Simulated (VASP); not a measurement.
# LiF (I4/mcm) in VASP: single point with LDA

Aim: the single point of LiF with LDA.

All numbers are computed with VASP 6.6.1; they aren't measurements. Logs are shortened: lines on timing, memory, paths and dates and some standing lists are left out, and cuts for length are marked.

### Step 1. The cell of the first run

It takes space group I4/mcm (No. 140, tetragonal). Conventional cell: a = 6.617 Å, b = 6.617 Å, c = 4.037 Å, α = 90.00°, β = 90.00°, γ = 90.00°. Within 2.5 Å of Li (site symmetry m2m) lie 5 F at 1.90 to 2.02 Å. Within 2.5 Å of F (site symmetry m2m) lie 5 Li at 1.90 to 2.02 Å.

### Step 2. Single point, LDA

File POSCAR:

```
LiF
1.0
   -3.3085077793      3.3085077793      2.0183108029
    3.3085077793     -3.3085077793      2.0183108029
    3.3085077793      3.3085077793     -2.0183108029
Li F
4 4
Direct
    0.8536319426      0.6463680574      0.5000000000
    0.6463680574      0.1463680574      0.7927361149
    0.3536319426      0.8536319426      0.2072638851
    0.1463680574      0.3536319426      0.5000000000
    0.3497424488      0.1502575512      0.5000000000
    0.6502575512      0.8497424488      0.5000000000
    0.1502575512      0.6502575512      0.8005151024
    0.8497424488      0.3497424488      0.1994848976
```

File INCAR.step1:

```
SYSTEM = LiF
PREC     = Accurate       ! precision mode
ENCUT    = 520            ! plane-wave cutoff, eV
EDIFF    = 1E-6           ! SCF threshold, eV
ISMEAR   = 0              ! smearing method
SIGMA    = 0.02           ! smearing width, eV
LREAL    = .FALSE.        ! projectors in reciprocal space
LASPH    = .TRUE.         ! aspherical terms in the spheres
NELM     = 100            ! most SCF steps
ALGO     = Normal         ! electronic algorithm
ISIF     = 2              ! what is computed and relaxed
LWAVE    = .FALSE.        ! write WAVECAR
LCHARG   = .TRUE.         ! write CHGCAR
NBANDS   = 30             ! bands
```

File KPOINTS.step1:

```
Automatic mesh
0
G
  8 8 8
  0 0 0
```

File INCAR.step2:

```
SYSTEM = LiF
PREC     = Accurate       ! precision mode
ENCUT    = 520            ! plane-wave cutoff, eV
EDIFF    = 1E-6           ! SCF threshold, eV
ISMEAR   = -5             ! smearing method
SIGMA    = 0.02           ! smearing width, eV
LREAL    = .FALSE.        ! projectors in reciprocal space
LASPH    = .TRUE.         ! aspherical terms in the spheres
NELM     = 100            ! most SCF steps
ALGO     = Normal         ! electronic algorithm
ISIF     = 2              ! what is computed and relaxed
LWAVE    = .FALSE.        ! write WAVECAR
LCHARG   = .FALSE.        ! write CHGCAR
LORBIT   = 11             ! projections on sites
NEDOS    = 1001           ! points of the DOS
ICHARG   = 11             ! starting density
```

File KPOINTS.step2:

```
Automatic mesh
0
G
  12 12 12
  0 0 0
```

Potentials or basis: VASP PAW LDA potentials, release 64 (Li_sv, F).

On the command line:

```console
cat potpaw_LDA.64/Li_sv/POTCAR potpaw_LDA.64/F/POTCAR > POTCAR
cp INCAR.step1 INCAR
cp KPOINTS.step1 KPOINTS
mpirun -np 1 vasp_std > vasp.out
cp INCAR.step2 INCAR
cp KPOINTS.step2 KPOINTS
mpirun -np 1 vasp_std > vasp.out
```

OUTCAR:

```text
SYSTEM = LiF
   PREC = Accurate
   ENCUT = 520
   EDIFF = 1E-6
   ISMEAR = -5
   LREAL = .FALSE.
   LASPH = .TRUE.
   NELM = 100
   ISIF = 2
   LORBIT = 11
   ICHARG = 11

 ion  position               nearest neighbor table
   1  0.854  0.646  0.500-   6 1.90   7 1.96   8 1.96   5 2.02   5 2.02
   2  0.646  0.146  0.793-   8 1.90   6 1.96   5 1.96   7 2.02   7 2.02
   3  0.354  0.854  0.207-   7 1.90   6 1.96   5 1.96   8 2.02   8 2.02
   4  0.146  0.354  0.500-   5 1.90   7 1.96   8 1.96   6 2.02   6 2.02
   5  0.350  0.150  0.500-   4 1.90   3 1.96   2 1.96   1 2.02   1 2.02
   6  0.650  0.850  0.500-   1 1.90   2 1.96   3 1.96   4 2.02   4 2.02
   7  0.150  0.650  0.801-   3 1.90   1 1.96   4 1.96   2 2.02   2 2.02
   8  0.850  0.350  0.199-   2 1.90   1 1.96   4 1.96   3 2.02   3 2.02

  LATTYP: Found a body centered tetragonal cell.
 ALAT       =     6.6170155586
 C/A-ratio  =     0.6100365898

  Lattice vectors:

 A1 = (  -3.3085077793,   3.3085077793,   2.0183108029)
 A2 = (   3.3085077793,  -3.3085077793,   2.0183108029)
 A3 = (   3.3085077793,   3.3085077793,  -2.0183108029)

Analysis of symmetry for initial positions (statically):
=====================================================================
 Subroutine PRICEL returns:
 Original cell was already a primitive cell.

 Routine SETGRP: Setting up the symmetry group for a
 body centered tetragonal supercell.

 Subroutine GETGRP returns: Found 16 space group operations
 (whereof  8 operations were pure point group operations)
 out of a pool of 16 trial point group operations.

The static configuration has the point symmetry C_4h.
 The point group associated with its full space group is D_4h.

Analysis of symmetry for dynamics (positions and initial velocities):
=====================================================================
 Subroutine PRICEL returns:
 Original cell was already a primitive cell.

 Routine SETGRP: Setting up the symmetry group for a
 body centered tetragonal supercell.

 Subroutine GETGRP returns: Found 16 space group operations
 (whereof  8 operations were pure point group operations)
 out of a pool of 16 trial point group operations.

The dynamic configuration has the point symmetry C_4h.
 The point group associated with its full space group is D_4h.

 Subroutine INISYM returns: Found 16 space group operations
 (whereof  8 operations are pure point group operations),
 and found     1 'primitive' translations

----------------------------------------------------------------------------------------

                                     Primitive cell

  volume of cell :      88.3715

  direct lattice vectors                    reciprocal lattice vectors
    -3.308507779  3.308507779  2.018310803     0.000000000  0.151125533  0.247731915
     3.308507779 -3.308507779  2.018310803     0.151125533  0.000000000  0.247731915
     3.308507779  3.308507779 -2.018310803     0.151125533  0.151125533  0.000000000

  length of vectors
     5.095686995  5.095686995  5.095686995     0.290189642  0.290189642  0.213723778

  position of ions in fractional coordinates (direct lattice)
     0.853631943  0.646368057  0.500000000
     0.646368057  0.146368057  0.792736115
     0.353631943  0.853631943  0.207263885
     0.146368057  0.353631943  0.500000000
     0.349742449  0.150257551  0.500000000
     0.650257551  0.849742449  0.500000000
     0.150257551  0.650257551  0.800515102
     0.849742449  0.349742449  0.199484898

  ion indices of the primitive-cell ions
   primitive index   ion index
                 1           1
                 2           2
                 3           3
                 4           4
                 5           5
                 6           6
                 7           7
                 8           8

----------------------------------------------------------------------------------------

 KPOINTS: Automatic mesh

Automatic generation of k-mesh.
 Grid dimensions read from file:
 generate k-points for:   12   12   12

 Generating k-lattice:

  Cartesian coordinates                     Fractional coordinates (reciprocal lattice)
     0.000000000  0.012593794  0.020644326     0.083333333  0.000000000  0.000000000
     0.012593794  0.000000000  0.020644326     0.000000000  0.083333333  0.000000000
     0.012593794  0.012593794  0.000000000     0.000000000  0.000000000  0.083333333

  Length of vectors
     0.024182470  0.024182470  0.017810315

  Shift w.r.t. Gamma in fractional coordinates (k-lattice)
     0.000000000  0.000000000  0.000000000

 TETIRR: Found   4117 inequivalent tetrahedra from    10368

 Subroutine IBZKPT returns following result:
 ===========================================

 Found    163 irreducible k-points:

 Following reciprocal coordinates:
            Coordinates               Weight
  0.000000  0.000000  0.000000      1.000000
  0.083333 -0.000000  0.000000      8.000000
  0.166667 -0.000000  0.000000      8.000000
  0.250000  0.000000 -0.000000      8.000000
  0.333333  0.000000  0.000000      8.000000
  0.416667 -0.000000  0.000000      8.000000
[... 16 lines left out ...]
  0.500000  0.166667 -0.000000     16.000000
 -0.416667  0.166667  0.000000     16.000000
 [... further k-points ...]
   k-points           NKPTS =    163   k-points in BZ     NKDIM =    163   number of bands    NBANDS=     25
   number of dos      NEDOS =   1001   number of ions     NIONS =      8
   total plane-waves  NPLWV =  64000
   dimension x,y,z NGX =    40 NGY =   40 NGZ =   40
   dimension x,y,z NGXF=    80 NGYF=   80 NGZF=   80
   ions per type =               4   4
   NGX,Y,Z   is equivalent  to a cutoff of  13.05, 13.05, 13.05 a.u.
   NGXF,Y,Z  is equivalent  to a cutoff of  26.10, 26.10, 26.10 a.u.
 SYSTEM =  LiF
   PREC   = accura    normal or accurate (medium, high low for compatibility)
   ISTART =      0    job   : 0-new  1-cont  2-samecut
   ICHARG =     11    charge: 1-file 2-atom 10-const
   ISPIN  =      1    spin polarized calculation?
   LNONCOLLINEAR =      F non collinear calculations
   LSORBIT =      F    spin-orbit coupling
   LASPH  =      T    aspherical Exc in radial PAW
   ENCUT  =  520.0 eV  38.22 Ry    6.18 a.u.   9.47  9.47  9.47*2*pi/ulx,y,z
   NELM   =    100;   NELMIN=  2; NELMDL=  0     # of ELM steps
   EDIFF  = 0.1E-05   stopping-criterion for ELM
   LREAL  =      F    real-space projection
   EDIFFG = 0.1E-04   stopping-criterion for IOM
   NSW    =      0    number of steps for IOM
   IBRION =     -1    ionic relax: 0-MD 1-quasi-New 2-CG
   NFREE  =      0    steps in history (QN), initial steepest desc. (CG)
   ISIF   =      2    stress and relaxation
   ISYM   =      2    0-nonsym 1-usesym 2-fastsym
   POTIM  = 0.5000    time-step for ionic-motion
   TEBEG  =    0.0;   TEEND  =   0.0 temperature during run
   PSTRESS=    0.0 pullay stress
   NELECT =      40.0000    total number of electrons
   NUPDOWN=      -1.0000    fix difference up-down
   EMIN   =  10.00;   EMAX   =-10.00  energy-range for DOS
   EFERMI =   0.00;   METHOD = LEGACY
   ISMEAR =    -5;   SIGMA  =   0.02  broadening in eV -4-tet -1-fermi 0-gaus
   EFERMI_NEDOS =   21; number of points for ismear=-14 and -15
   IALGO  =     38    algorithm
   IMIX   =      4    mixing-type and parameters
     AMIX     =   0.40;   BMIX     =  1.00
     AMIX_MAG =   1.60;   BMIX_MAG =  1.00
  volume/ion in A,a.u.               =      11.05        74.55
  Fermi-wavevector in a.u.,A,eV,Ry     =   1.256967  2.375324 21.496760  1.579967
  Thomas-Fermi vector in A             =   2.390650
   LORBIT       =     11    0 simple, 1 ext, 2 COOP (PROOUT), +10 PAW based schemes
   GGA     = CA    functional components
   LHFCALC =     F    Hartree Fock is set to
   AEXX    =    0.0000 exact exchange contribution
   IVDW    =     0    specifies the selected vdW correction
   LEPSILON=     F    determine dielectric tensor
   LRPA    =     F    only Hartree local field effects (RPA)
 non-spin polarized calculation
 Fermi weights with tetrahedron method with Bloechl corrections
  energy-cutoff  :      520.00
  volume of cell :       88.37
 maximum number of plane-waves:      2423
 NGX is ok and might be reduce to    40

 number of electron      40.0000024 magnetization

 Free energy of the ion-electron system (eV)
  ---------------------------------------------------
  ext. energy  EPLUGINS =         0.00000000
  ---------------------------------------------------
  free energy    TOTEN  =       -41.33112672 eV

  energy without entropy =      -41.33112672  energy(sigma->0) =      -41.33112672

 E-fermi :  -2.9640     XC(G=0):  -8.8375

 val. band max:       -2.9950396690   @ k =   0.0000   0.0000   0.0000
 cond. band min:       3.6610534183   @ k =   0.0000   0.0000   0.0000
 fundamental gap:      6.6560930873
 Fermi energy:        -2.9640408699

 k-point     1 :       0.0000    0.0000    0.0000
  band No.  band energies     occupation
      1     -42.8249      2.00000
      2     -42.7660      2.00000
      3     -42.7528      2.00000
      4     -42.7526      2.00000
      5     -22.3104      2.00000
      6     -21.9814      2.00000
[... 17 lines left out ...]
     24       9.9742      0.00000
     25      11.4291      0.00000
[... 621 lines left out ...]
      3     -42.7602      2.00000
      4     -42.7562      2.00000
      5     -22.2119      2.00000
      6     -22.0255      2.00000
[... 17 lines left out ...]
     24       9.2751      0.00000
     25      10.1094      0.00000

 [... further k-points ...]

------------------------ aborting loop because EDIFF is reached ----------------------------------------

  FORCE on cell =-STRESS in cart. coord.  units (eV):
  Direction    XX          YY          ZZ          XY          YZ          ZX
  --------------------------------------------------------------------------------------
  -------------------------------------------------------------------------------------
  Total       -2.8498353     -2.8498353     -3.6099502      0.0000000     -0.0000000      0.0000000
  in kB      -51.6675646    -51.6675646    -65.4484599      0.0000000     -0.0000000      0.0000000
  external PRESSURE =     -56.2611964 kB  Pullay stress =       0.0000000 kB

 VOLUME and BASIS-vectors are now :
 -----------------------------------------------------------------------------
  energy-cutoff  :      520.00
  volume of cell :       88.37
      direct lattice vectors                 reciprocal lattice vectors
    -3.308507779  3.308507779  2.018310803     0.000000000  0.151125533  0.247731915
     3.308507779 -3.308507779  2.018310803     0.151125533  0.000000000  0.247731915
     3.308507779  3.308507779 -2.018310803     0.151125533  0.151125533  0.000000000

 POSITION                                       TOTAL-FORCE (eV/Angst)
 -----------------------------------------------------------------------------------
      0.96852      2.33999      2.01831        -0.023403      0.023403     -0.000000
      0.96852      4.27703     -0.00000        -0.023403     -0.023403      0.000000
      2.33999     -0.96852      2.01831         0.023403      0.023403     -0.000000
      2.33999      0.96852      0.00000         0.023403     -0.023403      0.000000
      0.99426      2.31425      0.00000        -0.076401      0.076401      0.000000
      2.31425      0.99426      2.01831         0.076401     -0.076401     -0.000000
      4.30276      0.99426      0.00000        -0.076401     -0.076401     -0.000000
     -0.99426      2.31425      2.01831         0.076401      0.076401      0.000000
 -----------------------------------------------------------------------------------
    total drift:                               -0.000001      0.000000      0.000000

  FREE ENERGIE OF THE ION-ELECTRON SYSTEM (eV)
  ---------------------------------------------------
  free  energy   TOTEN  =       -41.3311267194 eV

  energy  without entropy=      -41.3311267194  energy(sigma->0) =      -41.33112672

 total charge

# of ion       s       p       d       tot
------------------------------------------
    1        2.017   0.068   0.000   2.085
    2        2.017   0.068   0.000   2.085
    3        2.017   0.068   0.000   2.085
    4        2.017   0.068   0.000   2.085
    5        1.719   4.377   0.000   6.096
    6        1.719   4.377   0.000   6.096
    7        1.719   4.377   0.000   6.096
    8        1.719   4.377   0.000   6.096
--------------------------------------------------
tot         14.944  17.782   0.000  32.726
```

Run time: 2.6 min. Hardware: 1 thread of Intel Xeon 6975P-C (Granite Rapids), shared host; peak memory 0.36 GiB.

Results:

```
Valence electrons inside the program's atomic spheres : Li 2.08; F 6.10
```

Caveat: the cutoff is under 1.25 times the usual one of these potentials, so pressure, stress and relaxed cells hold a basis-set (Pulay) error.
